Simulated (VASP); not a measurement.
Runs of VASP 6.6.1 on SnTe3As. The structure is that of space group Pm-3m (No. 221), or close to it. The cells are those of the table. The cell was generated, and may not be a known phase.

```tsv
task	cell	k mesh	gap on the mesh (eV)	pressure (GPa)	relaxed volume (Å³/atom)
single point	a = 5.659 Å, 5 atoms	4 × 4 × 4	none	0.1	-
single point	a = 5.647 Å, 5 atoms	8 × 8 × 8	none	-0.1	-
relaxation of cell and atoms	relaxed from a = 5.621 Å, 5 atoms	4 × 4 × 4	none	-0.1	(a)
relaxation of cell and atoms	relaxed from a = 5.659 Å, 5 atoms	8 × 8 × 8	none	0.0	35.93
```

Alike in all rows: level PBE; potentials or basis VASP PAW PBE potentials, release 64 (Sn_d, Te, As); no spin polarisation; cutoff (eV) 500; smearing gaussian 0.1 eV.

Task: Fill in the values left out.

Result: (a) 36.41.

Caveats: spin-orbit coupling is left out, which moves the levels of the heavy elements; an odd number of electrons without spin polarisation forces a metal; a magnetic or distorted state may lie lower.

A k mesh can miss the band edges, and the runs leave out spin-orbit coupling on As, Sn, Te.

A gap of «none» marks levels without a gap at the run's occupations.

Wall times with 5 atoms in the input: PBE single point (2 runs), 2.6 to 6.3 min each; PBE cell relaxation (2 runs), 4.2 to 9.9 min each. They ran on one MPI rank of Intel Xeon 8259CL. Launch command: `mpirun -np 1 vasp_std > vasp.out`. This isn't a like-for-like benchmark. The hosts were shared, so the times are rough.
